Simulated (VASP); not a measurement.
# MnO (P1) in VASP: relaxation of the atoms with PBE+U

Aim: the relaxation of the atoms of MnO with PBE+U.

Program: VASP 6.6.1. These are calculated values, not measurements. Logs are shortened: lines on timing, memory, paths and dates and some standing lists are left out, and cuts for length are marked.

**1. The cell of the first run**

The typed cell holds 4 atoms: a = 5.423 Å, b = 5.423 Å, c = 5.423 Å, α = 33.56°, β = 33.56°, γ = 33.56°.

**2. Relaxation of the atoms, PBE+U, collinear spin, ferromagnetic start**

Input file INCAR:

```
SYSTEM = MnO
PREC = Accurate
ENCUT = 520
EDIFF = 1E-7
ISMEAR = -1
SIGMA = 0.1
LREAL = .FALSE.
LASPH = .TRUE.
NELM = 200
ALGO = Normal
ISIF = 2
LWAVE = .FALSE.
LCHARG = .FALSE.
ISPIN = 2
MAGMOM = 4.5 4.5 0 0
LORBIT = 11
LMAXMIX = 4
LDAU = .TRUE.
LDAUTYPE = 2
LDAUL = 2 -1
LDAUU = 6 0
LDAUJ = 0 0
LDAUPRINT = 1
GGA = PE
IBRION = 2
NSW = 50
EDIFFG = -0.01
GGA_COMPAT = .FALSE.
NELMIN = 4
```

Input file KPOINTS:

```
regular mesh
0
G
  2 2 2
  0 0 0
```

Input file POSCAR:

```
MnO
1.0
    4.4280000000      2.2140000000      2.2140000000
    2.2140000000      4.4280000000      2.2140000000
    2.2140000000      2.2140000000      4.4280000000
Mn O
2 2
Direct
    0.0000000000      0.0000000000      0.0000000000
    0.5000000000      0.5000000000      0.5000000000
    0.2502000000      0.2516000000      0.2484000000
    0.7483000000      0.7508000000      0.7512000000
```

Potentials or basis: VASP PAW PBE potentials, release 64 (Mn_pv, O).

The run is started by

```
$ cat potpaw_PBE.64/Mn_pv/POTCAR potpaw_PBE.64/O/POTCAR > POTCAR
$ mpirun -np 1 vasp_std > vasp.out
```

OUTCAR:

```text
SYSTEM = MnO
   PREC = Accurate
   ENCUT = 520
   EDIFF = 1E-7
   ISMEAR = -1
   LREAL = .FALSE.
   LASPH = .TRUE.
   NELM = 200
   ISIF = 2
   ISPIN = 2
   LORBIT = 11
   GGA = PE
   IBRION = 2
   NSW = 50
   EDIFFG = -0.01
   NELMIN = 4

 ion  position               nearest neighbor table
   1  0.000  0.000  0.000-   3 2.21   4 2.21   3 2.21   4 2.22   3 2.22   4 2.22   2 3.13   2 3.13
                             2 3.13   2 3.13   2 3.13   2 3.13
   2  0.500  0.500  0.500-   4 2.21   3 2.21   4 2.21   3 2.21   4 2.22   3 2.22   1 3.13   1 3.13
                             1 3.13   1 3.13   1 3.13   1 3.13
   3  0.250  0.252  0.248-   1 2.21   2 2.21   1 2.21   2 2.21   1 2.22   2 2.22
   4  0.748  0.751  0.751-   2 2.21   1 2.21   2 2.21   1 2.22   2 2.22   1 2.22

  LATTYP: Found a trigonal (rhomboedric) cell.
 ALAT       =     5.4231702905
 COS(alpha) =     0.8333333333

  Lattice vectors:

 A1 = (   4.4280000000,   2.2140000000,   2.2140000000)
 A2 = (   2.2140000000,   4.4280000000,   2.2140000000)
 A3 = (   2.2140000000,   2.2140000000,   4.4280000000)

Analysis of symmetry for initial positions (statically):
=====================================================================
 Subroutine PRICEL returns:
 Original cell was already a primitive cell.

 Routine SETGRP: Setting up the symmetry group for a
 trigonal (rhombohedral) supercell.

 Subroutine GETGRP returns: Found  1 space group operations
 (whereof  1 operations were pure point group operations)
 out of a pool of 12 trial point group operations.

The static configuration has the point symmetry C_1 .

Analysis of symmetry for dynamics (positions and initial velocities):
=====================================================================
 Subroutine PRICEL returns:
 Original cell was already a primitive cell.

 Routine SETGRP: Setting up the symmetry group for a
 trigonal (rhombohedral) supercell.

 Subroutine GETGRP returns: Found  1 space group operations
 (whereof  1 operations were pure point group operations)
 out of a pool of 12 trial point group operations.

The dynamic configuration has the point symmetry C_1 .

Analysis of structural, dynamic, and magnetic symmetry:
=====================================================================
 Subroutine PRICEL returns:
 Original cell was already a primitive cell.

 Routine SETGRP: Setting up the symmetry group for a
 trigonal (rhombohedral) supercell.

 Subroutine GETGRP returns: Found  1 space group operations
 (whereof  1 operations were pure point group operations)
 out of a pool of 12 trial point group operations.
[... 248 lines left out ...]

atom =   2  type =  1  l = 2

 onsite density matrix

spin component  1

  0.9472 -0.0003  0.0010 -0.0003 -0.0000
 -0.0003  0.9473 -0.0005 -0.0003  0.0009
  0.0010 -0.0005  0.9875 -0.0005  0.0000
 -0.0003 -0.0003 -0.0005  0.9473 -0.0009
 -0.0000  0.0009  0.0000 -0.0009  0.9874

spin component  2

  0.0147 -0.0003  0.0014 -0.0003 -0.0000
 -0.0003  0.0148 -0.0007 -0.0003  0.0013
  0.0014 -0.0007  0.0705 -0.0007  0.0000
 -0.0003 -0.0003 -0.0007  0.0147 -0.0013
 -0.0000  0.0013  0.0000 -0.0013  0.0703

 occupancies and eigenvectors

  o =  0.0142  v =  0.0000  0.0000  0.0000  0.0000  0.0000 -0.5962 -0.5640  0.0013 -0.5713 -0.0003      0.0000  0.0000  0.0000  0.0000  0.0000  0.0000  0.0000  0.0000  0.0000  0.0000
  o =  0.0149  v =  0.0000  0.0000  0.0000  0.0000  0.0000  0.7971 -0.3341 -0.0312 -0.5020 -0.0037      0.0000  0.0000  0.0000  0.0000  0.0000  0.0000  0.0000  0.0000  0.0000  0.0000
  o =  0.0150  v =  0.0000  0.0000  0.0000  0.0000  0.0000  0.0922 -0.7547 -0.0039  0.6487  0.0328      0.0000  0.0000  0.0000  0.0000  0.0000  0.0000  0.0000  0.0000  0.0000  0.0000
  o =  0.0704  v =  0.0000  0.0000  0.0000  0.0000  0.0000  0.0031 -0.0246  0.1122  0.0218 -0.9931      0.0000  0.0000  0.0000  0.0000  0.0000  0.0000  0.0000  0.0000  0.0000  0.0000
  o =  0.0706  v =  0.0000  0.0000  0.0000  0.0000  0.0000 -0.0258  0.0100 -0.9932  0.0149 -0.1122      0.0000  0.0000  0.0000  0.0000  0.0000  0.0000  0.0000  0.0000  0.0000  0.0000
  o =  0.9467  v = -0.5880 -0.5698  0.0010 -0.5740 -0.0002  0.0000  0.0000  0.0000  0.0000  0.0000      0.0000  0.0000  0.0000  0.0000  0.0000  0.0000  0.0000  0.0000  0.0000  0.0000
  o =  0.9475  v =  0.8031 -0.3298 -0.0304 -0.4953 -0.0036  0.0000  0.0000  0.0000  0.0000  0.0000      0.0000  0.0000  0.0000  0.0000  0.0000  0.0000  0.0000  0.0000  0.0000  0.0000
  o =  0.9475  v =  0.0929 -0.7522 -0.0037  0.6515  0.0318  0.0000  0.0000  0.0000  0.0000  0.0000      0.0000  0.0000  0.0000  0.0000  0.0000  0.0000  0.0000  0.0000  0.0000  0.0000
  o =  0.9874  v =  0.0031 -0.0239  0.1147  0.0211 -0.9929  0.0000  0.0000  0.0000  0.0000  0.0000      0.0000  0.0000  0.0000  0.0000  0.0000  0.0000  0.0000  0.0000  0.0000  0.0000
  o =  0.9875  v = -0.0252  0.0096 -0.9929  0.0146 -0.1147  0.0000  0.0000  0.0000  0.0000  0.0000      0.0000  0.0000  0.0000  0.0000  0.0000  0.0000  0.0000  0.0000  0.0000  0.0000

--------------------------------------- Ionic step        3  -------------------------------------------

 number of electron      38.0000001 magnetization       9.9999998

 Free energy of the ion-electron system (eV)
  ---------------------------------------------------
  ext. energy  EPLUGINS =         0.00000000
  ---------------------------------------------------
  free energy    TOTEN  =       -29.27276253 eV

  energy without entropy =      -29.25964319  energy(sigma->0) =      -29.26620286

 E-fermi :   7.2514     XC(G=0): -11.8113

 val. band max:        6.8441902705   @ k =   0.0000   0.0000   0.0000
 cond. band min:       7.4416430082   @ k =   0.0000   0.0000   0.0000
 fundamental gap:      0.5974527378
 Fermi energy:         7.2513520672

 spin component 1

 k-point     1 :       0.0000    0.0000    0.0000
  band No.  band energies     occupation
      1     -42.7409      1.00000
      2     -42.6739      1.00000
      3     -42.6521      1.00000
      4     -42.6518      1.00000
      5     -42.6427      1.00000
      6     -42.6424      1.00000
[... 237 lines left out ...]
     27      17.4349      0.00000
     28      17.4409      0.00000
 Fermi energy:         7.2513520672

 spin component 2

 k-point     1 :       0.0000    0.0000    0.0000
  band No.  band energies     occupation
      1     -37.7581      1.00000
      2     -37.6710      1.00000
      3     -37.6482      1.00000
      4     -37.6479      1.00000
      5     -37.6372      1.00000
      6     -37.6369      1.00000
[... 268 lines left out ...]
  FREE ENERGIE OF THE ION-ELECTRON SYSTEM (eV)
  ---------------------------------------------------
  free  energy   TOTEN  =       -29.2727625290 eV

  energy  without entropy=      -29.2596431857  energy(sigma->0) =      -29.26620286

 reached required accuracy - stopping structural energy minimisation

 total charge

# of ion       s       p       d       tot
------------------------------------------
    1        0.193   6.188   4.982  11.363
    2        0.193   6.188   4.981  11.363
    3        1.538   3.512   0.000   5.050
    4        1.538   3.512   0.000   5.050
--------------------------------------------------
tot          3.463  19.401   9.963  32.826

 magnetization (x)

# of ion       s       p       d       tot
------------------------------------------
    1        0.025   0.026   4.621   4.672
    2        0.025   0.026   4.621   4.672
    3        0.017   0.117   0.000   0.134
    4        0.017   0.117   0.000   0.134
--------------------------------------------------
tot          0.084   0.287   9.241   9.612
```

CONTCAR:

```text
MnO
   1.00000000000000
     4.4279999999999999    2.2140000000000000    2.2140000000000000
     2.2140000000000000    4.4279999999999999    2.2140000000000000
     2.2140000000000000    2.2140000000000000    4.4279999999999999
  Mn              O
     2     2
Direct
     0.9995066124062404    0.0007384716171742    0.9998573332578464
     0.4995220241895550    0.5007230205985995    0.4998574585577147
     0.2500576809234722    0.2506209602559347    0.2495366077847881
     0.7494136824807324    0.7503175475282932    0.7503486003996446

  0.00000000E+00  0.00000000E+00  0.00000000E+00
  0.00000000E+00  0.00000000E+00  0.00000000E+00
  0.00000000E+00  0.00000000E+00  0.00000000E+00
  0.00000000E+00  0.00000000E+00  0.00000000E+00
```

Run time: 2.5 min. Hardware: 1 thread of Oxide Virtual Turin-like, shared host; peak memory 0.23 GiB.

What came out:

```yaml
Free_energy: -29.2728 eV
Energy_gained_by_relaxing: 0.0 meV/atom
Ionic_steps: 3
Pressure_after_relaxing: 13.0 GPa
Largest_force_after_relaxing: 0.008 eV/Å
Band_gap_on_the_k_mesh: 0.60 eV
Net_moment: 10.00 μB per cell
Site_moments: Mn +4.67; O +0.13 μB
Valence_electrons_inside_the_program's_atomic_spheres: Mn 11.36; O 5.05
```

Forces on the atoms (eV/Å):
```
Mn   0.002 -0.002  0.001
Mn   0.002 -0.002  0.001
O   -0.008 -0.002  0.000
O    0.004  0.006 -0.002
```

Stress tensor (GPa, compression positive):
```
13.04 -3.06 -3.06
-3.06 13.04 -3.06
-3.06 -3.06 13.04
```

Final structure:
```xyz
4
Lattice="4.4280 2.2140 2.2140 2.2140 4.4280 2.2140 2.2140 2.2140 4.4280" Properties=species:S:1:pos:R:3 pbc="T T T"
Mn    6.6411    4.4299    6.6419
Mn    4.4272    4.4298    4.4279
O     2.2146    2.2159    2.2135
O     6.6409    6.6429    6.6429
```

Eigenvalues of the final occupation matrices:
```tsv
site	spin	trace	eigenvalues
site 1 d	1	4.82	0.95 0.95 0.95 0.99 0.99
site 1 d	2	0.19	0.01 0.01 0.02 0.07 0.07
site 2 d	1	4.82	0.95 0.95 0.95 0.99 0.99
site 2 d	2	0.18	0.01 0.01 0.02 0.07 0.07
```

Caveat: the k points lie up to 1.18 Å⁻¹ apart, too coarse for converged energies, forces and pressures; the run started ferromagnetic, and an antiferromagnetic order may lie lower in energy. The state reached can hang on the start; a lower one may exist.
